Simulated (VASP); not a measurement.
Here is a VASP 6.6.1 calculation.

Contents of INCAR:

```
ALGO = Normal
EDIFF = 1E-7
ENCUT = 520
GGA = PE
ISIF = 2
ISMEAR = 0
IVDW = 12
LASPH = T
LCHARG = F
LREAL = F
LWAVE = F
NBANDS = 20
NELM = 100
PREC = Accurate
SIGMA = 0.02
```

KPOINTS

```
k-points
0
Gamma
  9 9 6
```

File POSCAR:

```
CaH2O2
1.0
    3.5861405520      0.0000000000      0.0000000000
   -1.7930702760      3.1056888196      0.0000000000
    0.0000000000      0.0000000000      4.7782222287
Ca H O
1 2 2
Direct
    0.0000000000      0.0000000000      0.0000000000
    0.3333333333      0.6666666667      0.5572948015
    0.6666666667      0.3333333333      0.4427051985
    0.3333333333      0.6666666667      0.7604656085
    0.6666666667      0.3333333333      0.2395343915
```

Potentials or basis: VASP PAW PBE potentials, release 64 (Ca_sv, H, O).

Command:

```console
$ cat potpaw_PBE.64/Ca_sv/POTCAR potpaw_PBE.64/H/POTCAR potpaw_PBE.64/O/POTCAR > POTCAR
$ mpirun -np 1 vasp_std > vasp.out
```

(1) Estimate the band gap on the k mesh.

(2) Estimate the pressure.

(3) What does it give for the largest force?

(4) Estimate the dispersion energy per atom.

Answers

(1) 4.30 eV.

(2) 0.4 GPa.

(3) 0.125 eV/Å.

(4) -0.121 eV.

Caveat: an odd mesh through Γ misses points on the zone boundary, where band edges can lie.

Time and hardware: the PBE+D3(BJ) single point behind this (5 atoms in its input) took 32 s (wall time) on one MPI rank of Intel Xeon 6975P-C (Granite Rapids). The host was shared, so the time is rough.
